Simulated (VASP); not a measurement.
# Ge (Fmmm) in VASP: single point with PBE

Aim: the single point of Ge with PBE.

Everything below comes from runs of VASP 6.6.1. Logs are shortened: lines on timing, memory, paths and dates and some standing lists are left out, and cuts for length are marked.

### Step 1. The cell of the first run

The typed cell holds 1 atom: a = 3.204 Å, b = 2.947 Å, c = 2.948 Å, α = 65.84°, β = 57.06°, γ = 57.10°.

The cell was generated, and may not be a known phase.

### Step 2. Single point, PBE

Contents of INCAR:

```
PREC     = Accurate       # precision mode
ENCUT    = 500            # plane-wave cutoff, eV
EDIFF    = 1E-6           # SCF threshold, eV
ISMEAR   = 0              # smearing method
SIGMA    = 0.1            # smearing width, eV
LREAL    = F              # projectors in reciprocal space
LASPH    = T              # aspherical terms in the spheres
NELM     = 120            # most SCF steps
ALGO     = Normal         # electronic algorithm
ISIF     = 2              # what is computed and relaxed
LWAVE    = F              # write WAVECAR
LCHARG   = T              # write CHGCAR
GGA      = PE             # functional
LELF     = T              # ELF
LVHAR    = T            
NBANDS   = 13             # bands
GGA_COMPAT= F
```

Contents of KPOINTS:

```
regular mesh
0
Gamma
  22 22 22
```

Contents of POSCAR:

```
Ge
1.0
    0.0000000000      2.2663181085      2.2647127991
    1.8859322613      0.0000000000      2.2647127991
    1.8859322613      2.2663181085      0.0000000000
Ge
1
Direct
    0.5000000000      0.5000000000      0.5000000000
```

Potentials or basis: VASP PAW PBE potentials, release 64 (Ge_d).

On the command line:

```console
> cat potpaw_PBE.64/Ge_d/POTCAR > POTCAR
> mpirun -np 1 vasp_std > vasp.out
```

OUTCAR:

```text
PREC = Accurate
   ENCUT = 500
   EDIFF = 1E-6
   ISMEAR = 0
   LREAL = F
   LASPH = T
   NELM = 120
   ISIF = 2
   GGA = PE

 ion  position               nearest neighbor table
   1  0.500  0.500  0.500-

  LATTYP: Found a face centered orthorhombic cell.
 ALAT       =     3.7718645226
 B/A-ratio  =     1.2008452507
 C/A-ratio  =     1.2016964527

  Lattice vectors:

 A1 = (   0.0000000000,   2.2663181085,  -2.2647127991)
 A2 = (   1.8859322613,   2.2663181085,   0.0000000000)
 A3 = (   1.8859322613,   0.0000000000,  -2.2647127991)

Analysis of symmetry for initial positions (statically):
=====================================================================
 Subroutine PRICEL returns:
 Original cell was already a primitive cell.

 Routine SETGRP: Setting up the symmetry group for a
 face centered orthorhombic supercell.

 Subroutine GETGRP returns: Found  8 space group operations
 (whereof  8 operations were pure point group operations)
 out of a pool of  8 trial point group operations.

The static configuration has the point symmetry D_2h.

Analysis of symmetry for dynamics (positions and initial velocities):
=====================================================================
 Subroutine PRICEL returns:
 Original cell was already a primitive cell.

 Routine SETGRP: Setting up the symmetry group for a
 face centered orthorhombic supercell.

 Subroutine GETGRP returns: Found  8 space group operations
 (whereof  8 operations were pure point group operations)
 out of a pool of  8 trial point group operations.

The dynamic configuration has the point symmetry D_2h.

 Subroutine INISYM returns: Found  8 space group operations
 (whereof  8 operations are pure point group operations),
 and found     1 'primitive' translations

----------------------------------------------------------------------------------------

                                     Primitive cell

  volume of cell :      19.3593

  direct lattice vectors                    reciprocal lattice vectors
     0.000000000  2.266318109  2.264712799    -0.265120869  0.220622162  0.220778546
     1.885932261  0.000000000  2.264712799     0.265120869 -0.220622162  0.220778546
     1.885932261  2.266318109  0.000000000     0.265120869  0.220622162 -0.220778546

  length of vectors
     3.203922882  2.947145154  2.948378921     0.409519694  0.409519694  0.409519694

  position of ions in fractional coordinates (direct lattice)
     0.500000000  0.500000000  0.500000000

  ion indices of the primitive-cell ions
   primitive index   ion index
                 1           1

----------------------------------------------------------------------------------------

 KPOINTS: regular mesh

Automatic generation of k-mesh.
 Grid dimensions read from file:
 generate k-points for:   22   22   22

 Generating k-lattice:

  Cartesian coordinates                     Fractional coordinates (reciprocal lattice)
    -0.012050949  0.010028280  0.010035388     0.045454545  0.000000000 -0.000000000
     0.012050949 -0.010028280  0.010035388     0.000000000  0.045454545  0.000000000
     0.012050949  0.010028280 -0.010035388    -0.000000000  0.000000000  0.045454545

  Length of vectors
     0.018614532  0.018614532  0.018614532

  Shift w.r.t. Gamma in fractional coordinates (k-lattice)
     0.000000000  0.000000000  0.000000000

 Subroutine IBZKPT returns following result:
 ===========================================

 Found   1530 irreducible k-points:

 Following reciprocal coordinates:
            Coordinates               Weight
  0.000000  0.000000  0.000000      1.000000
  0.045455  0.000000  0.000000      8.000000
  0.090909  0.000000  0.000000      8.000000
  0.136364  0.000000  0.000000      8.000000
  0.181818  0.000000  0.000000      8.000000
  0.227273 -0.000000  0.000000      8.000000
[... 16 lines left out ...]
  0.500000  0.045455  0.000000      8.000000
 -0.454545  0.045455  0.000000      8.000000
 [... further k-points ...]
   k-points           NKPTS =   1530   k-points in BZ     NKDIM =   1530   number of bands    NBANDS=     13
   number of dos      NEDOS =    301   number of ions     NIONS =      1
   total plane-waves  NPLWV =  13824
   dimension x,y,z NGX =    24 NGY =   24 NGZ =   24
   dimension x,y,z NGXF=    48 NGYF=   48 NGZF=   48
   ions per type =               1
   NGX,Y,Z   is equivalent  to a cutoff of  12.45, 13.54, 13.53 a.u.
   NGXF,Y,Z  is equivalent  to a cutoff of  24.91, 27.08, 27.07 a.u.
 SYSTEM =  unknown system
   PREC   = accura    normal or accurate (medium, high low for compatibility)
   ISTART =      0    job   : 0-new  1-cont  2-samecut
   ICHARG =      2    charge: 1-file 2-atom 10-const
   ISPIN  =      1    spin polarized calculation?
   LNONCOLLINEAR =      F non collinear calculations
   LSORBIT =      F    spin-orbit coupling
   LASPH  =      T    aspherical Exc in radial PAW
   ENCUT  =  500.0 eV  36.75 Ry    6.06 a.u.   5.84  5.37  5.38*2*pi/ulx,y,z
   NELM   =    120;   NELMIN=  2; NELMDL= -5     # of ELM steps
   EDIFF  = 0.1E-05   stopping-criterion for ELM
   LREAL  =      F    real-space projection
   EDIFFG = 0.1E-04   stopping-criterion for IOM
   NSW    =      0    number of steps for IOM
   IBRION =     -1    ionic relax: 0-MD 1-quasi-New 2-CG
   NFREE  =      0    steps in history (QN), initial steepest desc. (CG)
   ISIF   =      2    stress and relaxation
   ISYM   =      2    0-nonsym 1-usesym 2-fastsym
   POTIM  = 0.5000    time-step for ionic-motion
   TEBEG  =    0.0;   TEEND  =   0.0 temperature during run
   PSTRESS=    0.0 pullay stress
   NELECT =      14.0000    total number of electrons
   NUPDOWN=      -1.0000    fix difference up-down
   EMIN   =  10.00;   EMAX   =-10.00  energy-range for DOS
   EFERMI =   0.00;   METHOD = LEGACY
   ISMEAR =     0;   SIGMA  =   0.10  broadening in eV -4-tet -1-fermi 0-gaus
   EFERMI_NEDOS =   21; number of points for ismear=-14 and -15
   IALGO  =     38    algorithm
   IMIX   =      4    mixing-type and parameters
     AMIX     =   0.40;   BMIX     =  1.00
     AMIX_MAG =   1.60;   BMIX_MAG =  1.00
  volume/ion in A,a.u.               =      19.36       130.64
  Fermi-wavevector in a.u.,A,eV,Ry     =   1.469448  2.776854 29.378743  2.159277
  Thomas-Fermi vector in A             =   2.584824
   LORBIT       =      0    0 simple, 1 ext, 2 COOP (PROOUT), +10 PAW based schemes
   GGA     = PE    functional components
   LHFCALC =     F    Hartree Fock is set to
   AEXX    =    0.0000 exact exchange contribution
   IVDW    =     0    specifies the selected vdW correction
   LEPSILON=     F    determine dielectric tensor
   LRPA    =     F    only Hartree local field effects (RPA)
 non-spin polarized calculation
 Gauss-broadening in eV      SIGMA  =   0.10
  energy-cutoff  :      500.00
  volume of cell :       19.36
 maximum number of plane-waves:       515
   NGX = 11   NGY = 11   NGZ = 11

 number of electron      14.0000001 magnetization

 Free energy of the ion-electron system (eV)
  ---------------------------------------------------
  ext. energy  EPLUGINS =         0.00000000
  ---------------------------------------------------
  free energy    TOTEN  =        -4.19088529 eV

  energy without entropy =       -4.18849335  energy(sigma->0) =       -4.18968932

 E-fermi :   6.5508     XC(G=0): -11.1705

 val. band max:        6.5478524249   @ k =   0.3636  -0.1818   0.2727
 cond. band min:       6.5584438255   @ k =  -0.0909   0.2727   0.3182
 fundamental gap:      0.0105914006
 Fermi energy:         6.5507556335

 k-point     1 :       0.0000    0.0000    0.0000
  band No.  band energies     occupation
      1     -18.2278      2.00000
      2     -18.2275      2.00000
      3     -18.2089      2.00000
      4     -18.1792      2.00000
      5     -18.1388      2.00000
      6      -6.4386      2.00000
      7      15.1294      0.00000
      8      15.4176      0.00000
      9      15.4226      0.00000
     10      20.4133      0.00000
     11      20.4198      0.00000
     12      21.7281      0.00000
     13      21.9943      0.00000

 k-point     2 :       0.0455    0.0000    0.0000
  band No.  band energies     occupation
      1     -18.2269      2.00000
      2     -18.2265      2.00000
      3     -18.2083      2.00000
      4     -18.1793      2.00000
      5     -18.1392      2.00000
      6      -6.3873      2.00000
      7      14.7442      0.00000
      8      15.2565      0.00000
      9      15.2660      0.00000
     10      20.2185      0.00000
     11      20.5527      0.00000
     12      21.3246      0.00000
     13      23.0153      0.00000

 k-point     3 :       0.0909    0.0000    0.0000
  band No.  band energies     occupation
      1     -18.2247      2.00000
      2     -18.2244      2.00000
      3     -18.2054      2.00000
      4     -18.1794      2.00000
      5     -18.1405      2.00000
      6      -6.2335      2.00000
      7      13.5242      0.00000
      8      14.8702      0.00000
      9      15.1279      0.00000
     10      19.7229      0.00000
     11      20.7185      0.00000
     12      21.4995      0.00000
     13      22.9591      0.00000

 k-point     4 :       0.1364    0.0000    0.0000
  band No.  band energies     occupation
      1     -18.2239      2.00000
      2     -18.2214      2.00000
      3     -18.1982      2.00000
      4     -18.1795      2.00000
      5     -18.1423      2.00000
      6      -5.9773      2.00000
      7      11.9620      0.00000
      8      14.3579      0.00000
      9      14.9727      0.00000
     10      19.2375      0.00000
     11      20.4342      0.00000
     12      21.7728      0.00000
     13      22.5865      0.00000

 k-point     5 :       0.1818    0.0000    0.0000
  band No.  band energies     occupation
      1     -18.2253      2.00000
      2     -18.2180      2.00000
      3     -18.1867      2.00000
      4     -18.1793      2.00000
      5     -18.1443      2.00000
      6      -5.6189      2.00000
      7      10.3020      0.00000
      8      13.8190      0.00000
      9      14.7889      0.00000
     10      18.8045      0.00000
     11      19.8450      0.00000
     12      21.5705      0.00000
     13      22.8189      0.00000
[... 257 lines left out ...]
 k-point    22 :       0.4545    0.0455   -0.0000
  band No.  band energies     occupation
      1     -18.2394      2.00000
      2     -18.2167      2.00000
      3     -18.1761      2.00000
      4     -18.1412      2.00000
      5     -18.1164      2.00000
      6      -1.8970      2.00000
      7       2.1582      2.00000
      8      11.5390      0.00000
      9      13.5729      0.00000
     10      17.3521      0.00000
     11      17.7993      0.00000
     12      21.0820      0.00000
     13      24.9097      0.00000

 k-point    23 :       0.5000    0.0455    0.0000
  band No.  band energies     occupation
      1     -18.2402      2.00000
      2     -18.2174      2.00000
      3     -18.1760      2.00000
      4     -18.1405      2.00000
      5     -18.1121      2.00000
      6      -1.2623      2.00000
      7       1.3407      2.00000
      8      11.4082      0.00000
      9      13.5408      0.00000
     10      17.2420      0.00000
     11      17.8106      0.00000
     12      21.5268      0.00000
     13      24.2340      0.00000

 k-point    24 :      -0.4545    0.0455    0.0000
  band No.  band energies     occupation
      1     -18.2400      2.00000
      2     -18.2175      2.00000
      3     -18.1758      2.00000
      4     -18.1411      2.00000
      5     -18.1121      2.00000
      6      -1.3350      2.00000
      7       1.4301      2.00000
      8      11.3678      0.00000
      9      13.5669      0.00000
     10      17.2179      0.00000
     11      17.9109      0.00000
     12      22.0251      0.00000
     13      23.7098      0.00000

 [... further k-points ...]

------------------------ aborting loop because EDIFF is reached ----------------------------------------

  FORCE on cell =-STRESS in cart. coord.  units (eV):
  Direction    XX          YY          ZZ          XY          YZ          ZX
  --------------------------------------------------------------------------------------
  -------------------------------------------------------------------------------------
  Total       -0.0212681     -0.0199230     -0.0183570      0.0000000      0.0000000      0.0000000
  in kB       -1.7601517     -1.6488273     -1.5192223      0.0000000      0.0000000      0.0000000
  external PRESSURE =      -1.6427338 kB  Pullay stress =       0.0000000 kB

 VOLUME and BASIS-vectors are now :
 -----------------------------------------------------------------------------
  energy-cutoff  :      500.00
  volume of cell :       19.36
      direct lattice vectors                 reciprocal lattice vectors
     0.000000000  2.266318109  2.264712799    -0.265120869  0.220622162  0.220778546
     1.885932261  0.000000000  2.264712799     0.265120869 -0.220622162  0.220778546
     1.885932261  2.266318109  0.000000000     0.265120869  0.220622162 -0.220778546

 POSITION                                       TOTAL-FORCE (eV/Angst)
 -----------------------------------------------------------------------------------
      1.88593      2.26632      2.26471         0.000000      0.000000     -0.000000
 -----------------------------------------------------------------------------------
    total drift:                               -0.000000     -0.000000      0.000000

  FREE ENERGIE OF THE ION-ELECTRON SYSTEM (eV)
  ---------------------------------------------------
  free  energy   TOTEN  =        -4.1908852862 eV

  energy  without entropy=       -4.1884933545  energy(sigma->0) =       -4.18968932
```

Wall time 2.7 min (1 thread of Intel Xeon 8481C, shared host); peak memory 0.43 GiB.

What came out:

```yaml
Free_energy: -4.1909 eV
Pressure: -0.2 GPa
Band_gap_on_the_k_mesh: zero (bands 7 and 8 overlap by 11.34 eV)
```

Levels at points of the mesh, in eV from the Fermi level:
| k point | band 5 | band 6 | band 7 | band 8 | band 9 | band 10 |
| --- | --- | --- | --- | --- | --- | --- |
| (0.00, 0.00, 0.00) | -24.69 | -12.99 | 8.58 | 8.87 | 8.87 | 13.86 |
| (0.50, 0.00, 0.00) | -24.66 | -7.77 | -5.35 | 5.17 | 7.36 | 10.40 |
| (0.50, 0.50, 0.00) | -24.65 | -6.62 | -4.78 | 3.09 | 4.50 | 7.64 |
| (0.50, 0.00, 0.50) | -24.65 | -6.64 | -4.78 | 3.10 | 4.51 | 7.66 |
| (0.00, 0.50, 0.50) | -24.66 | -3.65 | -2.55 | 0.83 | 0.84 | 4.55 |
